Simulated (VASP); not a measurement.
# GaN (P1) in VASP: single point with PBE

Aim: the single point of GaN with PBE.

Everything below comes from runs of VASP 6.6.1. Logs are shortened: lines on timing, memory, paths and dates and some standing lists are left out, and cuts for length are marked.

## 1. The cell of the first run

The typed cell holds 8 atoms: a = 4.584 Å, b = 4.434 Å, c = 4.546 Å, α = 88.75°, β = 90.41°, γ = 85.16°.

## 2. Single point, PBE (atoms moved at random and the cell strained at random)

Input file INCAR:

```
SYSTEM = GaN
PREC     = Accurate       ! precision mode
ENCUT    = 520            ! plane-wave cutoff, eV
EDIFF    = 1E-7           ! SCF threshold, eV
ISMEAR   = 0              ! smearing method
SIGMA    = 0.05           ! smearing width, eV
LREAL    = .False.        ! projectors in reciprocal space
LASPH    = .True.         ! aspherical terms in the spheres
NELM     = 80             ! most SCF steps
ALGO     = Normal         ! electronic algorithm
ISIF     = 2              ! what is computed and relaxed
LWAVE    = .False.        ! write WAVECAR
LCHARG   = .False.        ! write CHGCAR
GGA      = PE             ! functional
NBANDS   = 46             ! bands
```

Input file KPOINTS:

```
Automatic mesh
0
Gamma
  6 6 6
  0 0 0
```

Input file POSCAR:

```
GaN
1.0
    4.5795978692     -0.1904183351      0.0175214937
    0.1904183351     -4.4295548980     -0.0492765961
   -0.0175214937     -0.0492765961     -4.5461621053
Ga N
4 4
Direct
    0.0078898629     -0.0054675832     -0.0042341338
    0.4927924024      0.5015362215     -0.0054634264
    0.4990815923      0.0015413343      0.4987874806
   -0.0003868525      0.5018557493      0.5082015814
    0.7537267336      0.7521503823      0.7509150373
    0.2472830764      0.2472802069      0.7558550250
    0.2432586964      0.7582666366      0.2500100832
    0.7563544884      0.2428370522      0.2459283527
```

Potentials or basis: VASP PAW PBE potentials, release 64 (Ga_d, N).

Run with:

```sh
$ cat potpaw_PBE.64/Ga_d/POTCAR potpaw_PBE.64/N/POTCAR > POTCAR
$ mpirun -np 1 vasp_std > vasp.out
```

OUTCAR:

```text
SYSTEM = GaN
   PREC = Accurate
   ENCUT = 520
   EDIFF = 1E-7
   ISMEAR = 0
   LREAL = .False.
   LASPH = .True.
   NELM = 80
   ISIF = 2
   GGA = PE

 ion  position               nearest neighbor table
   1  0.008  0.995  0.996-   7 1.83   8 1.92   6 1.95   5 2.00
   2  0.493  0.502  0.995-   8 1.94   7 1.95   6 1.99   5 2.02
   3  0.499  0.002  0.499-   5 1.90   6 1.94   8 2.01   7 2.02
   4  1.000  0.502  0.508-   6 1.88   5 1.89   7 2.02   8 2.06
   5  0.754  0.752  0.751-   4 1.89   3 1.90   1 2.00   2 2.02
   6  0.247  0.247  0.756-   4 1.88   3 1.94   1 1.95   2 1.99
   7  0.243  0.758  0.250-   1 1.83   2 1.95   3 2.02   4 2.02
   8  0.756  0.243  0.246-   1 1.92   2 1.94   3 2.01   4 2.06

  LATTYP: Found a triclinic cell.
 ALAT       =     7.6869306704
 B/A-ratio  =     0.5914536131
 C/A-ratio  =     0.5962833041
 COS(alpha) =     0.0072226570
 COS(beta)  =     0.5518903076
 COS(gamma) =     0.6083205103

  Lattice vectors:

 A1 = (   4.4067010278,   4.2884131590,   4.6129601951)
 A2 = (   0.0175214937,   0.0492765961,   4.5461621053)
 A3 = (   4.5795978692,  -0.1904183351,   0.0175214937)

Analysis of symmetry for initial positions (statically):
=====================================================================
 Subroutine PRICEL returns:
 Original cell was already a primitive cell.

 Routine SETGRP: Setting up the symmetry group for a
 triclinic supercell.

 Subroutine GETGRP returns: Found  1 space group operations
 (whereof  1 operations were pure point group operations)
 out of a pool of  2 trial point group operations.

The static configuration has the point symmetry C_1 .

Analysis of symmetry for dynamics (positions and initial velocities):
=====================================================================
 Subroutine PRICEL returns:
 Original cell was already a primitive cell.

 Routine SETGRP: Setting up the symmetry group for a
 triclinic supercell.

 Subroutine GETGRP returns: Found  1 space group operations
 (whereof  1 operations were pure point group operations)
 out of a pool of  2 trial point group operations.

The dynamic configuration has the point symmetry C_1 .

 Subroutine INISYM returns: Found  1 space group operations
 (whereof  1 operations are pure point group operations),
 and found     1 'primitive' translations

----------------------------------------------------------------------------------------

                                     Primitive cell

  volume of cell :      92.0439

  direct lattice vectors                    reciprocal lattice vectors
     4.579597869 -0.190418335  0.017521494     0.218754847  0.009414379 -0.000945153
     0.190418335 -4.429554898 -0.049276596    -0.009414379 -0.226188701  0.002487981
    -0.017521494 -0.049276596 -4.546162105     0.000945153  0.002487981 -0.219996370

  length of vectors
     4.583588418  4.433919702  4.546462919     0.218959373  0.226398209  0.220012468

  position of ions in fractional coordinates (direct lattice)
     0.007889863  0.994532417  0.995765866
     0.492792402  0.501536221  0.994536574
     0.499081592  0.001541334  0.498787481
     0.999613147  0.501855749  0.508201581
     0.753726734  0.752150382  0.750915037
     0.247283076  0.247280207  0.755855025
     0.243258696  0.758266637  0.250010083
     0.756354488  0.242837052  0.245928353

  ion indices of the primitive-cell ions
   primitive index   ion index
                 1           1
                 2           2
                 3           3
                 4           4
                 5           5
                 6           6
                 7           7
                 8           8

----------------------------------------------------------------------------------------

 KPOINTS: Automatic mesh

Automatic generation of k-mesh.
 Grid dimensions read from file:
 generate k-points for:    6    6    6

 Generating k-lattice:

  Cartesian coordinates                     Fractional coordinates (reciprocal lattice)
     0.036459141  0.001569063 -0.000157526     0.166666667 -0.000000000  0.000000000
    -0.001569063 -0.037698117  0.000414663    -0.000000000  0.166666667  0.000000000
     0.000157526  0.000414663 -0.036666062     0.000000000  0.000000000  0.166666667

  Length of vectors
     0.036493229  0.037733035  0.036668745

  Shift w.r.t. Gamma in fractional coordinates (k-lattice)
     0.000000000  0.000000000  0.000000000

 Subroutine IBZKPT returns following result:
 ===========================================

 Found    112 irreducible k-points:

 Following reciprocal coordinates:
            Coordinates               Weight
  0.000000  0.000000  0.000000      1.000000
  0.166667 -0.000000  0.000000      2.000000
  0.333333 -0.000000  0.000000      2.000000
  0.500000  0.000000  0.000000      1.000000
 -0.000000  0.166667 -0.000000      2.000000
  0.166667  0.166667 -0.000000      2.000000
[... 16 lines left out ...]
  0.333333  0.000000  0.166667      2.000000
  0.500000  0.000000  0.166667      2.000000
 [... further k-points ...]
   k-points           NKPTS =    112   k-points in BZ     NKDIM =    112   number of bands    NBANDS=     46
   number of dos      NEDOS =    301   number of ions     NIONS =      8
   total plane-waves  NPLWV =  46656
   dimension x,y,z NGX =    36 NGY =   36 NGZ =   36
   dimension x,y,z NGXF=    72 NGYF=   72 NGZF=   72
   ions per type =               4   4
   NGX,Y,Z   is equivalent  to a cutoff of  13.06, 13.50, 13.16 a.u.
   NGXF,Y,Z  is equivalent  to a cutoff of  26.11, 27.00, 26.33 a.u.
 SYSTEM =  GaN
   PREC   = accura    normal or accurate (medium, high low for compatibility)
   ISTART =      0    job   : 0-new  1-cont  2-samecut
   ICHARG =      2    charge: 1-file 2-atom 10-const
   ISPIN  =      1    spin polarized calculation?
   LNONCOLLINEAR =      F non collinear calculations
   LSORBIT =      F    spin-orbit coupling
   LASPH  =      T    aspherical Exc in radial PAW
   ENCUT  =  520.0 eV  38.22 Ry    6.18 a.u.   8.52  8.24  8.45*2*pi/ulx,y,z
   NELM   =     80;   NELMIN=  2; NELMDL= -5     # of ELM steps
   EDIFF  = 0.1E-06   stopping-criterion for ELM
   LREAL  =      F    real-space projection
   EDIFFG = 0.1E-05   stopping-criterion for IOM
   NSW    =      0    number of steps for IOM
   IBRION =     -1    ionic relax: 0-MD 1-quasi-New 2-CG
   NFREE  =      0    steps in history (QN), initial steepest desc. (CG)
   ISIF   =      2    stress and relaxation
   ISYM   =      2    0-nonsym 1-usesym 2-fastsym
   POTIM  = 0.5000    time-step for ionic-motion
   TEBEG  =    0.0;   TEEND  =   0.0 temperature during run
   PSTRESS=    0.0 pullay stress
   NELECT =      72.0000    total number of electrons
   NUPDOWN=      -1.0000    fix difference up-down
   EMIN   =  10.00;   EMAX   =-10.00  energy-range for DOS
   EFERMI =   0.00;   METHOD = LEGACY
   ISMEAR =     0;   SIGMA  =   0.05  broadening in eV -4-tet -1-fermi 0-gaus
   EFERMI_NEDOS =   21; number of points for ismear=-14 and -15
   IALGO  =     38    algorithm
   IMIX   =      4    mixing-type and parameters
     AMIX     =   0.40;   BMIX     =  1.00
     AMIX_MAG =   1.60;   BMIX_MAG =  1.00
  volume/ion in A,a.u.               =      11.51        77.64
  Fermi-wavevector in a.u.,A,eV,Ry     =   1.508414  2.850490 30.957528  2.275314
  Thomas-Fermi vector in A             =   2.618872
   LORBIT       =      0    0 simple, 1 ext, 2 COOP (PROOUT), +10 PAW based schemes
   GGA     = PE    functional components
   LHFCALC =     F    Hartree Fock is set to
   AEXX    =    0.0000 exact exchange contribution
   IVDW    =     0    specifies the selected vdW correction
   LEPSILON=     F    determine dielectric tensor
   LRPA    =     F    only Hartree local field effects (RPA)
 non-spin polarized calculation
 Gauss-broadening in eV      SIGMA  =   0.05
  energy-cutoff  :      520.00
  volume of cell :       92.04
 maximum number of plane-waves:      2496
 NGX is ok and might be reduce to    36
   NGX = 17   NGY = 17   NGZ = 17

 number of electron      71.9999992 magnetization

 Free energy of the ion-electron system (eV)
  ---------------------------------------------------
  ext. energy  EPLUGINS =         0.00000000
  ---------------------------------------------------
  free energy    TOTEN  =       -48.02521917 eV

  energy without entropy =      -48.02521917  energy(sigma->0) =      -48.02521917

 E-fermi :   5.7196     XC(G=0): -11.6382

 val. band max:        5.4661727539   @ k =   0.0000   0.0000   0.0000
 cond. band min:       6.7505671796   @ k =   0.0000   0.0000   0.0000
 fundamental gap:      1.2843944257
 Fermi energy:         5.7195912292

 k-point     1 :       0.0000    0.0000    0.0000
  band No.  band energies     occupation
      1     -10.7354      2.00000
      2      -9.7623      2.00000
      3      -9.7113      2.00000
      4      -9.4704      2.00000
      5      -8.2573      2.00000
      6      -8.2479      2.00000
[... 38 lines left out ...]
     45      15.6024      0.00000
     46      16.3980      0.00000

 k-point     2 :       0.1667   -0.0000    0.0000
  band No.  band energies     occupation
      1     -10.6394      2.00000
      2      -9.7677      2.00000
      3      -9.7278      2.00000
      4      -9.4718      2.00000
      5      -8.2459      2.00000
      6      -8.2187      2.00000
[... 38 lines left out ...]
     45      15.7773      0.00000
     46      16.2036      0.00000

 k-point     3 :       0.3333   -0.0000    0.0000
  band No.  band energies     occupation
      1     -10.3923      2.00000
      2      -9.8351      2.00000
      3      -9.7465      2.00000
      4      -9.4755      2.00000
      5      -8.1957      2.00000
      6      -8.1634      2.00000
[... 1018 lines left out ...]
     45      15.2238      0.00000
     46      15.5720      0.00000

 k-point    24 :       0.5000    0.0000    0.1667
  band No.  band energies     occupation
      1     -10.1404      2.00000
      2      -9.9345      2.00000
      3      -9.7663      2.00000
      4      -9.4854      2.00000
      5      -8.1542      2.00000
      6      -8.1447      2.00000
[... 38 lines left out ...]
     45      14.9939      0.00000
     46      15.3395      0.00000

 [... further k-points ...]

------------------------ aborting loop because EDIFF is reached ----------------------------------------

  FORCE on cell =-STRESS in cart. coord.  units (eV):
  Direction    XX          YY          ZZ          XY          YZ          ZX
  --------------------------------------------------------------------------------------
  -------------------------------------------------------------------------------------
  Total        2.5403444      4.6976149      2.7423753      9.0943567     -2.6160774     -1.2433246
  in kB       44.2189293     81.7698204     47.7356154    158.3024418    -45.5371884    -21.6421370
  external PRESSURE =      57.9081217 kB  Pullay stress =       0.0000000 kB

 VOLUME and BASIS-vectors are now :
 -----------------------------------------------------------------------------
  energy-cutoff  :      520.00
  volume of cell :       92.04
      direct lattice vectors                 reciprocal lattice vectors
     4.579597869 -0.190418335  0.017521494     0.218754847  0.009414379 -0.000945153
     0.190418335 -4.429554898 -0.049276596    -0.009414379 -0.226188701  0.002487981
    -0.017521494 -0.049276596 -4.546162105     0.000945153  0.002487981 -0.219996370

 POSITION                                       TOTAL-FORCE (eV/Angst)
 -----------------------------------------------------------------------------------
      0.20806     -4.45591     -4.57578        -1.250253     -0.763726      0.650100
      2.33487     -2.36443     -4.53740         0.559214      0.099533     -0.238469
      2.27715     -0.12644     -2.25890         0.101277     -0.230880      0.815404
      4.66448     -2.43838     -2.31758        -0.336877      0.144120      1.497996
      3.58183     -3.51222     -3.43764        -0.380432      0.166514     -0.662915
      1.16630     -1.17967     -3.44409         0.606648     -0.030276     -0.142959
      1.25403     -3.41742     -1.16969         1.158521      1.229282     -1.227265
      3.50573     -1.23180     -1.11674        -0.458097     -0.614566     -0.691892
 -----------------------------------------------------------------------------------
    total drift:                               -0.000254     -0.000596     -0.001577

  FREE ENERGIE OF THE ION-ELECTRON SYSTEM (eV)
  ---------------------------------------------------
  free  energy   TOTEN  =       -48.0252191701 eV

  energy  without entropy=      -48.0252191701  energy(sigma->0) =      -48.02521917
```

Run time: 15 min. Hardware: 1 thread of Intel Xeon 8259CL, shared host; peak memory 0.44 GiB.

Results:

- Free energy: -48.0252 eV
- Pressure: 5.8 GPa
- Largest force: 2.088 eV/Å
- Band gap on the k mesh: 1.28 eV

Forces in eV/Å, atoms in the order of the input:
```
Ga  -1.250 -0.764  0.650
Ga   0.559  0.100 -0.238
Ga   0.101 -0.231  0.815
Ga  -0.337  0.144  1.498
N   -0.380  0.167 -0.663
N    0.607 -0.030 -0.143
N    1.159  1.229 -1.227
N   -0.458 -0.615 -0.692
```

Stress tensor (GPa, compression positive):
```
 4.42 15.83 -2.16
15.83  8.18 -4.55
-2.16 -4.55  4.77
```

Levels at points of the mesh, in eV from the valence-band top:
| k point | band 34 | band 35 | band 36 | band 37 | band 38 | band 39 |
| --- | --- | --- | --- | --- | --- | --- |
| (0.00, 0.00, 0.00) | -0.41 | -0.30 | 0.00 | 1.28 | 2.72 | 3.08 |
| (0.50, 0.00, 0.00) | -1.72 | -1.61 | -1.37 | 4.04 | 4.28 | 5.58 |
| (0.00, 0.50, 0.00) | -1.89 | -1.76 | -1.66 | 4.19 | 4.33 | 5.90 |
| (0.50, 0.50, 0.00) | -1.27 | -1.04 | -0.83 | 5.57 | 5.74 | 6.27 |
| (0.00, 0.00, 0.50) | -1.89 | -1.38 | -1.12 | 3.96 | 4.20 | 5.80 |
| (0.50, 0.00, 0.50) | -1.40 | -1.33 | -1.23 | 5.66 | 5.72 | 5.91 |
| (0.00, 0.50, 0.50) | -1.25 | -1.14 | -0.93 | 5.71 | 5.88 | 6.02 |
| (0.50, 0.50, 0.50) | -1.09 | -0.91 | -0.73 | 3.85 | 4.07 | 4.51 |

Caveat: the cell differs from its parent crystal (atoms moved at random and the cell strained at random); the cell stands under pressure; forces of over 1 eV/Å act on the atoms, so gaps and moduli don't describe the material at rest.
